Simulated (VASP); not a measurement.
# MoS2 (P6_3/mmc) in VASP: notebook

The runs below take MoS2 through single point, relaxation of the atoms, with PBEsol.

Program: VASP 6.6.1. These are calculated values, not measurements. Logs are shortened: lines on timing, memory, paths and dates and some standing lists are left out, and cuts for length are marked.

**1. The cell of the first run**

Symmetry: P6_3/mmc, No. 194, hexagonal system. Conventional cell: a = 3.267 Å, b = 3.267 Å, c = 12.283 Å, α = 90.00°, β = 90.00°, γ = 120.00°. Mo (site symmetry -6m2) has 6 S at 2.42 Å and 6 Mo at 3.27 Å within 3.3 Å. Within 3.3 Å of S (site symmetry 3m) lie 3 Mo at 2.42 Å and 7 S at 3.03 to 3.27 Å.

**2. Single point, PBEsol (biaxial strain in the a-b plane: +4.0 %)**

Contents of INCAR:

```
SYSTEM = MoS2
PREC     = Accurate       ! precision mode
ENCUT    = 520            ! plane-wave cutoff, eV
EDIFF    = 1E-7           ! SCF threshold, eV
ISMEAR   = 0              ! smearing method
SIGMA    = 0.02           ! smearing width, eV
LREAL    = .FALSE.        ! projectors in reciprocal space
LASPH    = .TRUE.         ! aspherical terms in the spheres
NELM     = 80             ! most SCF steps
ALGO     = Normal         ! electronic algorithm
ISIF     = 2              ! what is computed and relaxed
LWAVE    = .FALSE.        ! write WAVECAR
LCHARG   = .FALSE.        ! write CHGCAR
GGA      = PS             ! functional
NBANDS   = 35             ! bands
```

Contents of KPOINTS:

```
regular mesh
0
G
  12 12 2
  0 0 0
```

Contents of POSCAR:

```
MoS2
1.0
    3.2670439345      0.0000000000      0.0000000000
   -1.6335219672      2.8293430425      0.0000000000
    0.0000000000      0.0000000000     12.2830454833
Mo S
2 4
Direct
    0.6666666667      0.3333333333      0.2500000000
    0.3333333333      0.6666666667      0.7500000000
    0.6666666667      0.3333333333      0.6267342220
    0.3333333333      0.6666666667      0.3732657780
    0.6666666667      0.3333333333      0.8732657780
    0.3333333333      0.6666666667      0.1267342220
```

Potentials or basis: VASP PAW PBE potentials, release 64 (Mo_sv, S).

Started as:

```console
$ cat potpaw_PBE.64/Mo_sv/POTCAR potpaw_PBE.64/S/POTCAR > POTCAR
$ mpirun -np 1 vasp_std > vasp.out
```

OUTCAR:

```text
SYSTEM = MoS2
   PREC = Accurate
   ENCUT = 520
   EDIFF = 1E-7
   ISMEAR = 0
   LREAL = .FALSE.
   LASPH = .TRUE.
   NELM = 80
   ISIF = 2
   GGA = PS

 ion  position               nearest neighbor table
   1  0.667  0.333  0.250-   4 2.42   6 2.42   4 2.42   6 2.42   4 2.42   6 2.42
   2  0.333  0.667  0.750-   3 2.42   5 2.42   3 2.42   5 2.42   3 2.42   5 2.42
   3  0.667  0.333  0.627-   2 2.42   2 2.42   2 2.42
   4  0.333  0.667  0.373-   1 2.42   1 2.42   1 2.42
   5  0.667  0.333  0.873-   2 2.42   2 2.42   2 2.42
   6  0.333  0.667  0.127-   1 2.42   1 2.42   1 2.42

  LATTYP: Found a hexagonal cell.
 ALAT       =     3.2670439345
 C/A-ratio  =     3.7596817581

  Lattice vectors:

 A1 = (   3.2670439345,   0.0000000000,   0.0000000000)
 A2 = (  -1.6335219672,   2.8293430425,   0.0000000000)
 A3 = (   0.0000000000,   0.0000000000,  12.2830454833)

Analysis of symmetry for initial positions (statically):
=====================================================================
 Subroutine PRICEL returns:
 Original cell was already a primitive cell.

 Routine SETGRP: Setting up the symmetry group for a
 hexagonal supercell.

 Subroutine GETGRP returns: Found 24 space group operations
 (whereof 12 operations were pure point group operations)
 out of a pool of 24 trial point group operations.

The static configuration has the point symmetry D_3d.
 The point group associated with its full space group is D_6h.

Analysis of symmetry for dynamics (positions and initial velocities):
=====================================================================
 Subroutine PRICEL returns:
 Original cell was already a primitive cell.

 Routine SETGRP: Setting up the symmetry group for a
 hexagonal supercell.

 Subroutine GETGRP returns: Found 24 space group operations
 (whereof 12 operations were pure point group operations)
 out of a pool of 24 trial point group operations.

The dynamic configuration has the point symmetry D_3d.
 The point group associated with its full space group is D_6h.

 Subroutine INISYM returns: Found 24 space group operations
 (whereof 12 operations are pure point group operations),
 and found     1 'primitive' translations

----------------------------------------------------------------------------------------

                                     Primitive cell

  volume of cell :     113.5394

  direct lattice vectors                    reciprocal lattice vectors
     3.267043935  0.000000000  0.000000000     0.306087099  0.176719469  0.000000000
    -1.633521967  2.829343043  0.000000000     0.000000000  0.353438938  0.000000000
     0.000000000  0.000000000 12.283045483     0.000000000  0.000000000  0.081413034

  length of vectors
     3.267043935  3.267043934 12.283045483     0.353438938  0.353438938  0.081413034

  position of ions in fractional coordinates (direct lattice)
     0.666666667  0.333333333  0.250000000
     0.333333333  0.666666667  0.750000000
     0.666666667  0.333333333  0.626734222
     0.333333333  0.666666667  0.373265778
     0.666666667  0.333333333  0.873265778
     0.333333333  0.666666667  0.126734222

  ion indices of the primitive-cell ions
   primitive index   ion index
                 1           1
                 2           2
                 3           3
                 4           4
                 5           5
                 6           6

----------------------------------------------------------------------------------------

 KPOINTS: regular mesh

Automatic generation of k-mesh.
 Grid dimensions read from file:
 generate k-points for:   12   12    2

 Generating k-lattice:

  Cartesian coordinates                     Fractional coordinates (reciprocal lattice)
     0.025507258  0.014726622  0.000000000     0.083333333  0.000000000  0.000000000
     0.000000000  0.029453245  0.000000000     0.000000000  0.083333333  0.000000000
     0.000000000  0.000000000  0.040706517     0.000000000  0.000000000  0.500000000

  Length of vectors
     0.029453245  0.029453245  0.040706517

  Shift w.r.t. Gamma in fractional coordinates (k-lattice)
     0.000000000  0.000000000  0.000000000

 Subroutine IBZKPT returns following result:
 ===========================================

 Found     38 irreducible k-points:

 Following reciprocal coordinates:
            Coordinates               Weight
  0.000000  0.000000  0.000000      1.000000
  0.083333  0.000000  0.000000      6.000000
  0.166667  0.000000  0.000000      6.000000
  0.250000  0.000000  0.000000      6.000000
  0.333333  0.000000  0.000000      6.000000
  0.416667  0.000000  0.000000      6.000000
[... 16 lines left out ...]
  0.250000  0.000000  0.500000      6.000000
  0.333333  0.000000  0.500000      6.000000
 [... further k-points ...]
   k-points           NKPTS =     38   k-points in BZ     NKDIM =     38   number of bands    NBANDS=     35
   number of dos      NEDOS =    301   number of ions     NIONS =      6
   total plane-waves  NPLWV =  55296
   dimension x,y,z NGX =    24 NGY =   24 NGZ =   96
   dimension x,y,z NGXF=    48 NGYF=   48 NGZF=  192
   ions per type =               2   4
   NGX,Y,Z   is equivalent  to a cutoff of  12.21, 12.21, 12.99 a.u.
   NGXF,Y,Z  is equivalent  to a cutoff of  24.43, 24.43, 25.99 a.u.
 SYSTEM =  MoS2
   PREC   = accura    normal or accurate (medium, high low for compatibility)
   ISTART =      0    job   : 0-new  1-cont  2-samecut
   ICHARG =      2    charge: 1-file 2-atom 10-const
   ISPIN  =      1    spin polarized calculation?
   LNONCOLLINEAR =      F non collinear calculations
   LSORBIT =      F    spin-orbit coupling
   LASPH  =      T    aspherical Exc in radial PAW
   ENCUT  =  520.0 eV  38.22 Ry    6.18 a.u.   6.07  6.07 22.84*2*pi/ulx,y,z
   NELM   =     80;   NELMIN=  2; NELMDL= -5     # of ELM steps
   EDIFF  = 0.1E-06   stopping-criterion for ELM
   LREAL  =      F    real-space projection
   EDIFFG = 0.1E-05   stopping-criterion for IOM
   NSW    =      0    number of steps for IOM
   IBRION =     -1    ionic relax: 0-MD 1-quasi-New 2-CG
   NFREE  =      0    steps in history (QN), initial steepest desc. (CG)
   ISIF   =      2    stress and relaxation
   ISYM   =      2    0-nonsym 1-usesym 2-fastsym
   POTIM  = 0.5000    time-step for ionic-motion
   TEBEG  =    0.0;   TEEND  =   0.0 temperature during run
   PSTRESS=    0.0 pullay stress
   NELECT =      52.0000    total number of electrons
   NUPDOWN=      -1.0000    fix difference up-down
   EMIN   =  10.00;   EMAX   =-10.00  energy-range for DOS
   EFERMI =   0.00;   METHOD = LEGACY
   ISMEAR =     0;   SIGMA  =   0.02  broadening in eV -4-tet -1-fermi 0-gaus
   EFERMI_NEDOS =   21; number of points for ismear=-14 and -15
   IALGO  =     38    algorithm
   IMIX   =      4    mixing-type and parameters
     AMIX     =   0.40;   BMIX     =  1.00
     AMIX_MAG =   1.60;   BMIX_MAG =  1.00
  volume/ion in A,a.u.               =      18.92       127.70
  Fermi-wavevector in a.u.,A,eV,Ry     =   1.261906  2.384657 21.666015  1.592407
  Thomas-Fermi vector in A             =   2.395341
   LORBIT       =      0    0 simple, 1 ext, 2 COOP (PROOUT), +10 PAW based schemes
   GGA     = PS    functional components
   LHFCALC =     F    Hartree Fock is set to
   AEXX    =    0.0000 exact exchange contribution
   IVDW    =     0    specifies the selected vdW correction
   LEPSILON=     F    determine dielectric tensor
   LRPA    =     F    only Hartree local field effects (RPA)
 non-spin polarized calculation
 Gauss-broadening in eV      SIGMA  =   0.02
  energy-cutoff  :      520.00
  volume of cell :      113.54
 maximum number of plane-waves:      3114
   NGX = 13   NGY = 13   NGZ = 45

 number of electron      52.0000003 magnetization

 Free energy of the ion-electron system (eV)
  ---------------------------------------------------
  ext. energy  EPLUGINS =         0.00000000
  ---------------------------------------------------
  free energy    TOTEN  =       -46.63242552 eV

  energy without entropy =      -46.63242552  energy(sigma->0) =      -46.63242552

 E-fermi :   7.1212     XC(G=0): -10.6627

 val. band max:        6.9490969415   @ k =   0.0000   0.0000   0.0000
 cond. band min:       7.3177296946   @ k =   0.3333   0.3333   0.5000
 fundamental gap:      0.3686327531
 Fermi energy:         7.1211993631

 k-point     1 :       0.0000    0.0000    0.0000
  band No.  band energies     occupation
      1     -54.7787      2.00000
      2     -54.7787      2.00000
      3     -28.9062      2.00000
      4     -28.9062      2.00000
      5     -28.7919      2.00000
      6     -28.7919      2.00000
[... 27 lines left out ...]
     34       9.0863      0.00000
     35      11.6203      0.00000

 k-point     2 :       0.0833    0.0000    0.0000
  band No.  band energies     occupation
      1     -54.7769      2.00000
      2     -54.7769      2.00000
      3     -28.9024      2.00000
      4     -28.9023      2.00000
      5     -28.8121      2.00000
      6     -28.8121      2.00000
[... 27 lines left out ...]
     34       8.9810      0.00000
     35      12.0904      0.00000

 k-point     3 :       0.1667    0.0000    0.0000
  band No.  band energies     occupation
      1     -54.7719      2.00000
      2     -54.7719      2.00000
      3     -28.8917      2.00000
      4     -28.8917      2.00000
      5     -28.8668      2.00000
      6     -28.8668      2.00000
[... 27 lines left out ...]
     34       9.2848      0.00000
     35      13.1230      0.00000

 k-point     4 :       0.2500    0.0000    0.0000
  band No.  band energies     occupation
      1     -54.7652      2.00000
      2     -54.7652      2.00000
      3     -28.9407      2.00000
      4     -28.9407      2.00000
      5     -28.8772      2.00000
      6     -28.8771      2.00000
[... 27 lines left out ...]
     34       9.7847      0.00000
     35      13.8173      0.00000

 k-point     5 :       0.3333    0.0000    0.0000
  band No.  band energies     occupation
      1     -54.7584      2.00000
      2     -54.7584      2.00000
      3     -29.0137      2.00000
      4     -29.0137      2.00000
      5     -28.8626      2.00000
      6     -28.8625      2.00000
[... 638 lines left out ...]
 k-point    22 :       0.1667    0.0000    0.5000
  band No.  band energies     occupation
      1     -54.7719      2.00000
      2     -54.7719      2.00000
      3     -28.8917      2.00000
      4     -28.8917      2.00000
      5     -28.8668      2.00000
      6     -28.8668      2.00000
[... 27 lines left out ...]
     34       9.2391      0.00000
     35      13.2211      0.00000

 k-point    23 :       0.2500    0.0000    0.5000
  band No.  band energies     occupation
      1     -54.7652      2.00000
      2     -54.7652      2.00000
      3     -28.9407      2.00000
      4     -28.9407      2.00000
      5     -28.8771      2.00000
      6     -28.8771      2.00000
[... 27 lines left out ...]
     34       9.6936      0.00000
     35      13.9110      0.00000

 k-point    24 :       0.3333    0.0000    0.5000
  band No.  band energies     occupation
      1     -54.7584      2.00000
      2     -54.7584      2.00000
      3     -29.0137      2.00000
      4     -29.0137      2.00000
      5     -28.8625      2.00000
      6     -28.8625      2.00000
[... 27 lines left out ...]
     34      10.0454      0.00000
     35      13.3190      0.00000

 [... further k-points ...]

------------------------ aborting loop because EDIFF is reached ----------------------------------------

  FORCE on cell =-STRESS in cart. coord.  units (eV):
  Direction    XX          YY          ZZ          XY          YZ          ZX
  --------------------------------------------------------------------------------------
  -------------------------------------------------------------------------------------
  Total       -6.7238291     -6.7238291      0.5243579     -0.0000000     -0.0000000      0.0000000
  in kB      -94.8812953    -94.8812953      7.3993195     -0.0000000     -0.0000000      0.0000000
  external PRESSURE =     -60.7877570 kB  Pullay stress =       0.0000000 kB

 VOLUME and BASIS-vectors are now :
 -----------------------------------------------------------------------------
  energy-cutoff  :      520.00
  volume of cell :      113.54
      direct lattice vectors                 reciprocal lattice vectors
     3.267043935  0.000000000  0.000000000     0.306087099  0.176719469  0.000000000
    -1.633521967  2.829343043  0.000000000     0.000000000  0.353438938  0.000000000
     0.000000000  0.000000000 12.283045483     0.000000000  0.000000000  0.081413034

 POSITION                                       TOTAL-FORCE (eV/Angst)
 -----------------------------------------------------------------------------------
      1.63352      0.94311      3.07076         0.000000      0.000000      0.000000
     -0.00000      1.88623      9.21228        -0.000000     -0.000000      0.000000
      1.63352      0.94311      7.69820         0.000000      0.000000     -0.071830
     -0.00000      1.88623      4.58484        -0.000000     -0.000000      0.071830
      1.63352      0.94311     10.72636         0.000000     -0.000000      0.071830
     -0.00000      1.88623      1.55668        -0.000000      0.000000     -0.071830
 -----------------------------------------------------------------------------------
    total drift:                               -0.000000      0.000000     -0.000000

  FREE ENERGIE OF THE ION-ELECTRON SYSTEM (eV)
  ---------------------------------------------------
  free  energy   TOTEN  =       -46.6324255234 eV

  energy  without entropy=      -46.6324255234  energy(sigma->0) =      -46.63242552
```

Wall time 81 s (1 thread of Intel Xeon Platinum 8488C (Sapphire Rapids), shared host); peak memory 0.29 GiB.

What came out:

| Item | Value |
| --- | --- |
| Free energy | -46.6324 eV |
| Pressure | -6.1 GPa |
| Largest force | 0.072 eV/Å |
| Band gap on the k mesh | 0.37 eV (least direct gap 1.33 eV) |

Forces in eV/Å, atoms in the order of the input:
```
Mo   0.000  0.000  0.000
Mo   0.000  0.000  0.000
S    0.000  0.000 -0.072
S    0.000  0.000  0.072
S    0.000  0.000  0.072
S    0.000  0.000 -0.072
```

Stress tensor (GPa, compression positive):
```
-9.49  0.00  0.00
 0.00 -9.49  0.00
 0.00  0.00  0.74
```

Caveat: the cell differs from its parent crystal (biaxial strain in the a-b plane: +4.0 %); the stress differs along the axes, from -9 to 1 GPa; the PAW data sets were made with another functional, which shifts forces and pressure a little; this functional lacks dispersion, which binds layers or chains, so the pressure and a relaxed spacing across them are unreliable. A k mesh can miss the band edges.

**3. Relaxation of the atoms, PBEsol (strain along c alone, the other axes held: +4.0 %)**

Contents of INCAR:

```
SYSTEM = MoS2
ALGO = Normal
EDIFF = 1E-6
EDIFFG = -0.008
ENCUT = 520
GGA = PS
IBRION = 2
ISIF = 2
ISMEAR = 0
LASPH = .True.
LCHARG = .False.
LREAL = .False.
LWAVE = .False.
NELM = 100
NSW = 60
PREC = Accurate
SIGMA = 0.02
```

Contents of KPOINTS:

```
k-points
0
Gamma
  12 12 2
  0 0 0
```

Contents of POSCAR:

```
MoS2
1.0
    3.1413882571      0.0000000000      0.0000000000
   -1.5706941286      2.7205220338      0.0000000000
    0.0000000000      0.0000000000     13.0884922268
Mo S
2 4
Direct
    0.6666666667      0.3333333333      0.2500000000
    0.3333333333      0.6666666667      0.7500000000
    0.6666666667      0.3333333333      0.6285143205
    0.3333333333      0.6666666667      0.3714856795
    0.6666666667      0.3333333333      0.8714856795
    0.3333333333      0.6666666667      0.1285143205
```

Potentials or basis: VASP PAW PBE potentials, release 64 (Mo_sv, S).

Started as:

```console
$ cat potpaw_PBE.64/Mo_sv/POTCAR potpaw_PBE.64/S/POTCAR > POTCAR
$ mpirun -np 1 vasp_std > vasp.out
```

It took 3.6 min on 1 thread of Oxide Virtual Turin-like, shared host; peak memory 0.25 GiB.

It converged, with:

* Free energy: -46.8987 eV
* Energy gained by relaxing: 5.7 meV/atom
* Ionic steps: 3
* Pressure after relaxing: -0.2 GPa
* Band gap on the k mesh: 1.20 eV (least direct gap 1.77 eV)

Stress tensor (GPa, compression positive):
```
-0.11  0.00  0.00
 0.00 -0.11  0.00
 0.00  0.00 -0.51
```

Step by step:
| step | energy change (eV) | largest force (eV/Å) | pressure (GPa) |
| --- | --- | --- | --- |
| 1 | 0.0000 | 0.5609 | -3.09 |
| 2 | -0.0341 | 0.0619 | -0.56 |
| 3 | -0.0345 | 0.0002 | -0.25 |

Final structure:
```yaml
crystal:
  lattice:
    - [3.14139, 0.00000, 0.00000]
    - [-1.57069, 2.72052, 0.00000]
    - [0.00000, 0.00000, 13.08849]
  atoms:
    - { symbol: Mo, position: [0.66667, 0.33333, 0.25000] }
    - { symbol: Mo, position: [0.33333, 0.66667, 0.75000] }
    - { symbol: S, position: [0.66667, 0.33333, 0.63083] }
    - { symbol: S, position: [0.33333, 0.66667, 0.36917] }
    - { symbol: S, position: [0.66667, 0.33333, 0.86917] }
    - { symbol: S, position: [0.33333, 0.66667, 0.13083] }
```

Levels at points of the mesh, in eV from the valence-band top:
```tsv
k point	band 24	band 25	band 26	band 27	band 28	band 29
(0.00, 0.00, 0.00)	-1.45	-0.93	0.00	2.45	2.45	2.46
(0.50, 0.00, 0.00)	-1.28	-1.13	-1.09	1.96	1.98	2.37
(0.00, 0.00, 0.50)	-1.89	-0.28	-0.28	2.45	2.45	2.45
(0.50, 0.00, 0.50)	-1.32	-1.11	-1.11	1.97	1.97	2.47
```

Caveat: the cell differs from its parent crystal (strain along c alone, the other axes held: +4.0 %); the PAW data sets were made with another functional, which shifts forces and pressure a little; this functional lacks dispersion, which binds layers or chains, so the pressure and a relaxed spacing across them are unreliable. A k mesh can miss the band edges.
